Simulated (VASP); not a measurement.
Crystal: Ir.

```xyz
4
Lattice="2.5410 0.0000 0.0000 -1.2705 2.2005 0.0000 0.0000 0.0000 8.9830" Properties=species:S:1:pos:R:3 pbc="T T T"
Ir    0.0000    0.0000    0.0000
Ir    0.0000    1.4670    2.2457
Ir    0.0000    0.0000    4.4915
Ir    1.2705    0.7335    6.7372
```

This cell differs from its parent crystal: Re replaced by Ir, lengths x 0.960, strained.

Base run:

| Quantity | Value |
| --- | --- |
| Program | VASP 6.6.1 |
| Functional | PBEsol |
| Potentials or basis | VASP PAW PBE potentials, release 64 (Ir) |
| Cutoff | 500 eV |
| k mesh | 9 × 9 × 2 |
| Occupations | gaussian, width 0.1 eV |
| Spin | no spin polarisation |

Its results: band gap on the k mesh zero (bands 18 and 19 overlap by 3.11 eV); pressure 65.8 GPa.

Task: The run is repeated on the same cell with these changes: k mesh from 9 × 9 × 2 to 18 × 18 × 6. What comes out?

Result: Band gap on the k mesh zero (bands 18 and 19 overlap by 3.53 eV); pressure 65.2 GPa.

Caveats: the PAW data sets were made with another functional, which shifts forces and pressure a little; spin-orbit coupling is left out, which moves the levels of the heavy elements; the stress differs along the axes, from 22 to 88 GPa (at least some runs); the stress differs along the axes, from 23 to 87 GPa (at least some runs).

Of two timed runs behind this (PBEsol single point; inputs of 4 atoms), the shorter needed 55 s of wall time and the longer 2 min, on one MPI rank of Intel Xeon (Emerald Rapids). Launch command: `mpirun -np 1 vasp_std > vasp.out`. The hosts were shared with other jobs, which can slow a run.
